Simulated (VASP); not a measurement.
Here is a VASP 6.6.1 calculation.

The input POSCAR:

```
MgO
1.0
    0.0000000000      2.4174249880      2.1021086852
    2.1021086852      0.0000000000      2.1021086852
    2.1021086852      2.4174249880      0.0000000000
Mg O
1 1
Direct
    0.0000000000      0.0000000000      0.0000000000
    0.5000000000      0.5000000000      0.5000000000
```

Contents of INCAR.step1:

```
  ALGO = Normal
  EDIFF = 1E-5
  ENCUT = 920
  GGA = PE
  GGA_COMPAT = False
  ISMEAR = 0
  LASPH = True
  LCHARG = False
  LREAL = False
  LWAVE = True
  NBANDS = 15
  NELM = 120
  PREC = Accurate
  SIGMA = 0.05
```

The input INCAR.step2:

```
  ALGO = Normal
  EDIFF = 1E-6
  ENCUT = 920
  GGA_COMPAT = False
  ISIF = 2
  ISMEAR = 0
  ISTART = 1
  LASPH = True
  LCHARG = True
  LELF = True
  LMIXTAU = True
  LREAL = False
  LVHAR = True
  LWAVE = False
  METAGGA = R2SCAN
  NBANDS = 15
  NELM = 120
  PREC = Accurate
  SIGMA = 0.05
```

Contents of KPOINTS:

```
k-points
0
Gamma
  10 10 10
```

Potentials or basis: VASP PAW PBE potentials, release 64 (Mg_sv, O).

The run is started by

```console
$ cat potpaw_PBE.64/Mg_sv/POTCAR potpaw_PBE.64/O/POTCAR > POTCAR
$ cp INCAR.step1 INCAR
$ mpirun -np 1 vasp_std > vasp.out
$ cp INCAR.step2 INCAR
$ mpirun -np 1 vasp_std > vasp.out
```

Problem. Estimate the pressure.

Solution. -13.1 GPa.

Problem. Estimate the band gap on the k mesh.

Solution. 4.22 eV.

Stress tensor (GPa, compression positive):
```
-10.00   0.00   0.00
  0.00 -19.20   0.00
  0.00   0.00 -10.00
```

Caveat: the cell differs from its parent crystal (strain +0.1500 x Voigt [0, 1, 0, 0, 0, 0]); the stress differs along the axes, from -19 to -10 GPa; the PAW data sets were made with another functional, which shifts forces and pressure a little.

The r2SCAN single point behind this (2 atoms in its input) took 2.1 min (wall time) on one MPI rank of Intel Xeon Platinum 8488C (Sapphire Rapids). The host was shared with other jobs, which can slow a run.
